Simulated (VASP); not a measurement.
# MgS (Imm2) in VASP: single point with PBEsol

Aim: the single point of MgS with PBEsol.

Program: VASP 6.6.1. These are calculated values, not measurements. Logs are shortened: lines on timing, memory, paths and dates and some standing lists are left out, and cuts for length are marked.

**1. The cell of the first run**

It takes space group Imm2 (No. 44, orthorhombic). The conventional cell has a = 3.842 Å, b = 4.124 Å, c = 5.433 Å, α = 90.00°, β = 90.00°, γ = 90.00°. Within 3.1 Å of Mg (site symmetry mm2) lie 4 S at 2.35 to 2.47 Å. Within 3.1 Å of S (site symmetry mm2) lie 4 Mg at 2.35 to 2.47 Å.

**2. Single point, PBEsol**

The input, INCAR:

```
PREC = Accurate ; ENCUT = 600
EDIFF = 1E-6 ; ISMEAR = 0
SIGMA = 0.1 ; LREAL = F
LASPH = T ; NELM = 120
ALGO = Normal ; ISIF = 2
LWAVE = F ; LCHARG = F
GGA = PS ; NBANDS = 16
GGA_COMPAT = F
```

The input, KPOINTS:

```
regular mesh
0
Gamma
  6 4 4
```

The input, POSCAR:

```
MgS
1.0
    3.8420338389      0.0000000000      0.0000000000
    0.0000000000      5.4334563474      0.0000000000
    0.0000000000      0.0000000000      4.1240628296
Mg S
2 2
Direct
    0.0000000000      0.0000000000      0.0000000000
    0.5000000000      0.5000000000      0.4999970000
    0.5000000000      0.2500000000      0.0000000000
    0.0000000000      0.7500000000      0.4999970000
```

Potentials or basis: VASP PAW PBE potentials, release 64 (Mg, S).

Launch:

```sh
$ cat potpaw_PBE.64/Mg/POTCAR potpaw_PBE.64/S/POTCAR > POTCAR
$ mpirun -np 1 vasp_std > vasp.out
```

OUTCAR:

```text
PREC = Accurate
   ENCUT = 600
   EDIFF = 1E-6
   ISMEAR = 0
   LREAL = F
   LASPH = T
   NELM = 120
   ISIF = 2
   GGA = PS

 ion  position               nearest neighbor table
   1  0.000  0.000  0.000-   3 2.35   3 2.35   4 2.47   4 2.47
   2  0.500  0.500  0.500-   4 2.35   4 2.35   3 2.47   3 2.47
   3  0.500  0.250  0.000-   1 2.35   1 2.35   2 2.47   2 2.47
   4  0.000  0.750  0.500-   2 2.35   2 2.35   1 2.47   1 2.47

  LATTYP: Found a simple orthorhombic cell.
 ALAT       =     3.8420338389
 B/A-ratio  =     1.0734061704
 C/A-ratio  =     1.4142135586

  Lattice vectors:

 A1 = (  -3.8420338389,   0.0000000000,   0.0000000000)
 A2 = (   0.0000000000,   0.0000000000,   4.1240628296)
 A3 = (   0.0000000000,   5.4334563474,   0.0000000000)

Analysis of symmetry for initial positions (statically):
=====================================================================
 Subroutine PRICEL returns following result:

  LATTYP: Found a body centered orthorhombic cell.
 ALAT       =     3.8420338390
 B/A-ratio  =     1.0734061704
 C/A-ratio  =     1.4142135585

  Lattice vectors:

 A1 = (   1.9210169194,   2.7167281737,   2.0620190426)
 A2 = (  -1.9210169195,   2.7167281737,  -2.0620190426)
 A3 = (  -1.9210169195,  -2.7167281737,   2.0620437870)

   2 primitive cells build up your supercell.

 Routine SETGRP: Setting up the symmetry group for a
 simple orthorhombic supercell.

 Subroutine GETGRP returns: Found  4 space group operations
 (whereof  4 operations were pure point group operations)
 out of a pool of  8 trial point group operations.

The static configuration has the point symmetry C_2v.

Analysis of symmetry for dynamics (positions and initial velocities):
=====================================================================
 Subroutine PRICEL returns following result:

  LATTYP: Found a body centered orthorhombic cell.
 ALAT       =     3.8420338390
 B/A-ratio  =     1.0734061704
 C/A-ratio  =     1.4142135585

  Lattice vectors:

 A1 = (   1.9210169194,   2.7167281737,   2.0620190426)
 A2 = (  -1.9210169195,   2.7167281737,  -2.0620190426)
 A3 = (  -1.9210169195,  -2.7167281737,   2.0620437870)

   2 primitive cells build up your supercell.

[... 103 lines left out ...]
   LSORBIT =      F    spin-orbit coupling
   LASPH  =      T    aspherical Exc in radial PAW
   ENCUT  =  600.0 eV  44.10 Ry    6.64 a.u.   7.67 10.85  8.24*2*pi/ulx,y,z
   NELM   =    120;   NELMIN=  2; NELMDL= -5     # of ELM steps
   EDIFF  = 0.1E-05   stopping-criterion for ELM
   LREAL  =      F    real-space projection
   EDIFFG = 0.1E-04   stopping-criterion for IOM
   NSW    =      0    number of steps for IOM
   IBRION =     -1    ionic relax: 0-MD 1-quasi-New 2-CG
   NFREE  =      0    steps in history (QN), initial steepest desc. (CG)
   ISIF   =      2    stress and relaxation
   ISYM   =      2    0-nonsym 1-usesym 2-fastsym
   POTIM  = 0.5000    time-step for ionic-motion
   TEBEG  =    0.0;   TEEND  =   0.0 temperature during run
   PSTRESS=    0.0 pullay stress
   NELECT =      16.0000    total number of electrons
   NUPDOWN=      -1.0000    fix difference up-down
   EMIN   =  10.00;   EMAX   =-10.00  energy-range for DOS
   EFERMI =   0.00;   METHOD = LEGACY
   ISMEAR =     0;   SIGMA  =   0.10  broadening in eV -4-tet -1-fermi 0-gaus
   EFERMI_NEDOS =   21; number of points for ismear=-14 and -15
   IALGO  =     38    algorithm
   IMIX   =      4    mixing-type and parameters
     AMIX     =   0.40;   BMIX     =  1.00
     AMIX_MAG =   1.60;   BMIX_MAG =  1.00
  volume/ion in A,a.u.               =      21.52       145.24
  Fermi-wavevector in a.u.,A,eV,Ry     =   0.934245  1.765466 11.875342  0.872813
  Thomas-Fermi vector in A             =   2.061029
   LORBIT       =      0    0 simple, 1 ext, 2 COOP (PROOUT), +10 PAW based schemes
   GGA     = PS    functional components
   LHFCALC =     F    Hartree Fock is set to
   AEXX    =    0.0000 exact exchange contribution
   IVDW    =     0    specifies the selected vdW correction
   LEPSILON=     F    determine dielectric tensor
   LRPA    =     F    only Hartree local field effects (RPA)
 non-spin polarized calculation
 Gauss-broadening in eV      SIGMA  =   0.10
  energy-cutoff  :      600.00
  volume of cell :       86.09
 maximum number of plane-waves:      2891
 NGX is ok and might be reduce to    32

 number of electron      15.9999998 magnetization

 Free energy of the ion-electron system (eV)
  ---------------------------------------------------
  ext. energy  EPLUGINS =         0.00000000
  ---------------------------------------------------
  free energy    TOTEN  =       -17.71088519 eV

  energy without entropy =      -17.71088519  energy(sigma->0) =      -17.71088519

 E-fermi :   1.8586     XC(G=0):  -8.7807

 val. band max:        1.4327852670   @ k =   0.0000   0.0000   0.0000
 cond. band min:       4.8505406126   @ k =   0.0000   0.0000   0.0000
 fundamental gap:      3.4177553456
 Fermi energy:         1.8586414177

 k-point     1 :       0.0000    0.0000    0.0000
  band No.  band energies     occupation
      1     -10.1105      2.00000
      2      -9.0458      2.00000
      3      -1.5466      2.00000
      4      -0.1162      2.00000
      5       0.3698      2.00000
      6       1.2238      2.00000
[... 433 lines left out ...]
      3      -1.6657      2.00000
      4      -1.6657      2.00000
      5      -0.0481      2.00000
      6      -0.0481      2.00000
[... 8 lines left out ...]
     15      10.3266      0.00000
     16      10.3266      0.00000

 [... further k-points ...]

------------------------ aborting loop because EDIFF is reached ----------------------------------------

  FORCE on cell =-STRESS in cart. coord.  units (eV):
  Direction    XX          YY          ZZ          XY          YZ          ZX
  --------------------------------------------------------------------------------------
  -------------------------------------------------------------------------------------
  Total        3.9974535      1.8878186     -0.6215726      0.0000000      0.0000000      0.0000000
  in kB       74.3928779     35.1324310    -11.5675086      0.0000000      0.0000000      0.0000000
  external PRESSURE =      32.6526001 kB  Pullay stress =       0.0000000 kB

 VOLUME and BASIS-vectors are now :
 -----------------------------------------------------------------------------
  energy-cutoff  :      600.00
  volume of cell :       86.09
      direct lattice vectors                 reciprocal lattice vectors
     3.842033839  0.000000000  0.000000000     0.260278811  0.000000000  0.000000000
     0.000000000  5.433456347  0.000000000     0.000000000  0.184044913  0.000000000
     0.000000000  0.000000000  4.124062830     0.000000000  0.000000000  0.242479332

 POSITION                                       TOTAL-FORCE (eV/Angst)
 -----------------------------------------------------------------------------------
      0.00000      0.00000      0.00000        -0.000000     -0.559573     -0.000000
      1.92102      2.71673      2.06202        -0.000000     -0.559573     -0.000000
      1.92102      1.35836      0.00000         0.000000      0.559573     -0.000000
      0.00000      4.07509      2.06202        -0.000000      0.559573      0.000000
 -----------------------------------------------------------------------------------
    total drift:                                0.000000     -0.000192      0.007073

  FREE ENERGIE OF THE ION-ELECTRON SYSTEM (eV)
  ---------------------------------------------------
  free  energy   TOTEN  =       -17.7108851933 eV

  energy  without entropy=      -17.7108851933  energy(sigma->0) =      -17.71088519
```

stdout:

```text
POSCAR found type information on POSCAR MgS
 POSCAR found :  2 types and       4 ions
 scaLAPACK will be used
 -----------------------------------------------------------------------------
|                                                                             |
|                                                                             |
|     You enforced a specific xc type in the INCAR file but a different       |
|     I HOPE YOU KNOW WHAT YOU ARE DOING!                                     |
|                                                                             |
 -----------------------------------------------------------------------------

 LDA part: xc-table for (Slater+PW92), standard interpolation
 POSCAR, INCAR and KPOINTS ok, starting setup
 FFT: planning ... GRIDC
 FFT: planning ... GRID_SOFT
 FFT: planning ... GRID
 WAVECAR not read
 entering main loop
```

It took 45 s on 1 thread of Intel Xeon 8481C, shared host; peak memory 0.25 GiB.

What came out:

```yaml
Free_energy: -17.7109 eV
Pressure: 3.3 GPa
Largest_force: 0.560 eV/Å
Band_gap_on_the_k_mesh: 3.42 eV
```

Forces on the atoms (eV/Å):
```
Mg   0.000 -0.560  0.000
Mg   0.000 -0.560  0.000
S    0.000  0.560  0.000
S    0.000  0.560  0.000
```

Levels at points of the mesh, in eV from the valence-band top:
```csv
k point,band 5,band 6,band 7,band 8,band 9,band 10,band 11,band 12
"(0.00, 0.00, 0.00)",-1.06,-0.21,-0.05,0.00,3.42,3.46,5.44,7.44
"(0.50, 0.00, 0.00)",-1.46,-1.46,-0.65,-0.65,6.00,6.00,6.67,6.67
"(0.00, 0.50, 0.00)",-0.96,-0.96,-0.58,-0.58,5.07,5.07,6.45,6.45
"(0.50, 0.50, 0.00)",-0.62,-0.62,-0.42,-0.42,4.90,4.90,6.94,6.94
"(0.00, 0.00, 0.50)",-1.60,-1.59,-0.42,-0.42,6.29,6.29,6.92,6.92
"(0.50, 0.00, 0.50)",-1.15,-1.15,-1.12,-1.12,3.60,3.60,5.62,5.62
"(0.00, 0.50, 0.50)",-0.39,-0.39,-0.28,-0.28,5.25,5.25,7.60,7.60
"(0.50, 0.50, 0.50)",-2.05,-2.05,-1.54,-1.54,5.49,5.49,8.10,8.10
```

Caveat: the stress differs along the axes, from -1 to 7 GPa; the PAW data sets were made with another functional, which shifts forces and pressure a little.
